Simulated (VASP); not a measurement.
Wanted: the native input for a VASP 6.6.1 run.

```
Task                   : single point
Functional             : PBE
Potentials or basis    : VASP PAW PBE potentials, release 64 (Se, Sb)
Cutoff                 : 400 eV
k mesh                 : 4 × 4 × 1
Occupations            : fermi-dirac, width 0.05 eV
Spin                   : no spin polarisation
Dipole correction      : no
Further INCAR settings : ALGO = Normal; EDIFF = 1e-06; NBANDS = 46
```

The structure of Sb10Se3 lies in POSCAR:

```
Sb10Se3
1.0
    4.2082810000      0.0010100000      0.0092540000
   -2.1032660000      3.6457490000      0.0073100000
   -2.0495420000      1.2958020000     24.7690650000
Se Sb
3 10
Direct
    0.9629858436      0.9668987246      1.0014534057
    0.4347462786      0.6735024569      0.1432240399
    0.6503859200      0.4179862547      0.8554240077
    0.7402607313      0.3170137283      0.0828682575
    0.2960076608      0.6928915719      0.9172962204
    0.1152673451      0.9482845887      0.2361101380
    0.9581903447      0.0934586989      0.7646502088
    0.8069411646      0.2348895228      0.3037576317
    0.2854671456      0.8068913002      0.7017133231
    0.4670594164      0.4841787343      0.3871672784
    0.5106390230      0.5073821615      0.6062602518
    0.1427883437      0.8241025230      0.4529795714
    0.8264350659      0.1782018357      0.5423607437
```

The input as run:

INCAR

```
PREC = Accurate
ENCUT = 400
EDIFF = 1E-6
ISMEAR = -1
SIGMA = 0.05
LREAL = False
LASPH = True
NELM = 120
ALGO = Normal
ISIF = 2
LWAVE = False
LCHARG = True
GGA = PE
LELF = True
LVHAR = True
NBANDS = 46
GGA_COMPAT = False
```

KPOINTS

```
regular mesh
0
Gamma
  4 4 1
```

Potentials or basis: VASP PAW PBE potentials, release 64 (Se, Sb).

Run with:

```console
$ cat potpaw_PBE.64/Se/POTCAR potpaw_PBE.64/Sb/POTCAR > POTCAR
$ mpirun -np 1 vasp_std > vasp.out
```

It gave:

The pressure is 1.5 GPa, the largest force is 0.995 eV/Å and the band gap on the k mesh is zero (bands 34 and 35 overlap by 0.15 eV).

Caveat: the k points lie up to 0.43 Å⁻¹ apart; spin-orbit coupling is left out, which moves the levels of the heavy elements.

It took 5.8 min on 1 thread of Intel Xeon 8481C, with other jobs on the host, peak memory 0.38 GiB.
